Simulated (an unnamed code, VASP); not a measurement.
Two plane-wave programs on LaZn

The input INCAR:

```
ALGO     = Normal         # electronic algorithm
EDIFF    = 1E-8           # SCF threshold, eV
ENCUT    = 520            # plane-wave cutoff, eV
GGA      = CA             # functional
ISIF     = 2              # what is computed and relaxed
ISMEAR   = -1             # smearing method
LASPH    = T              # aspherical terms in the spheres
LCHARG   = F              # write CHGCAR
LEFG     = T            
LREAL    = F              # projectors in reciprocal space
LWAVE    = F              # write WAVECAR
NBANDS   = 18             # bands
NELM     = 100            # most SCF steps
PREC     = Accurate       # precision mode
SIGMA    = 0.05           # smearing width, eV
```

Contents of KPOINTS:

```
k-points
0
Gamma
  9 9 9
```

The input POSCAR:

```
LaZn
1.0
    3.7500000000      0.0000000000      0.0000000000
    0.0000000000      3.7500000000      0.0000000000
    0.0000000000      0.0000000000      3.7125000000
La Zn
1 1
Direct
    0.5000000000      0.5000000000      0.5000000000
    0.0000000000      0.0000000000      0.0000000000
```

Input for the unnamed code:

```yaml
crystal:
  lattice:
    - [3.75, 0.0, 0.0]
    - [0.0, 3.75, 0.0]
    - [0.0, 0.0, 3.7125]
  atoms:
    - { symbol: La, position: [0.5, 0.5, 0.5] }
    - { symbol: Zn, position: [0.0, 0.0, 0.0] }
kpoints:
  mp_grid: { grid: [9, 9, 9] }
scf:
  occupations: { method: fermi_dirac, width: 0.05 }
hamiltonian:
  xc: lda
  pseudopotentials: { kind: paw }
output:
  forces: true
  stress: true
  eigenvalues: true
  efg: { contact_densities: true }
```

Change from the starting cell: zz strain of -1 %, PAW files.

Alike in both runs: task electric field gradients; functional LDA; k mesh 9 × 9 × 9; occupations fermi-dirac, width 0.05 eV; no spin polarisation.

|  | VASP | unnamed code |
| --- | --- | --- |
| version | VASP 6.6.1 | unnamed code |
| potentials or method | VASP PAW LDA potentials, release 64 (La, Zn) | PAW with the unnamed code's default frozen-core files, scalar-relativistic |
| plane-wave cutoff (eV) | 520 | 420 |
| valence electrons in the cell | 23 | 23 |

|  | VASP | unnamed code | unnamed code less VASP |
| --- | --- | --- | --- |
| pressure (GPa) | -3.6 | -3.6 | -0.04 |
| traceless stress, the component that is largest in VASP (GPa) | 0.18 | 0.18 | -0.001 |
| size of Vzz on the site where it differs most (V/Å²) | 6.1 | 5.7 | -0.39 |

LDA's correlation is that of Perdew and Zunger in VASP and of Perdew and Wang (1992) in the unnamed code.

Neither program's run includes spin-orbit coupling.

How long it took:

|  | unnamed code | VASP |
| --- | --- | --- |
| wall time | 6.4 s | not given |
| run on | 1 thread | 1 core |
| processor | Arm Neoverse V1 | Intel Xeon Platinum 8488C (Sapphire Rapids) |
| launch command | `dft run input.yaml --threads 1 --pin off --max-ram 3072MiB --backend cpu --events-out ev --progress --plain --runs-dir out` | `mpirun -np 1 vasp_std > vasp.out` |

Each time is that of a single run on a host shared with other jobs, which can slow it. A time includes anything else that the run computed. The unnamed code was a development build.
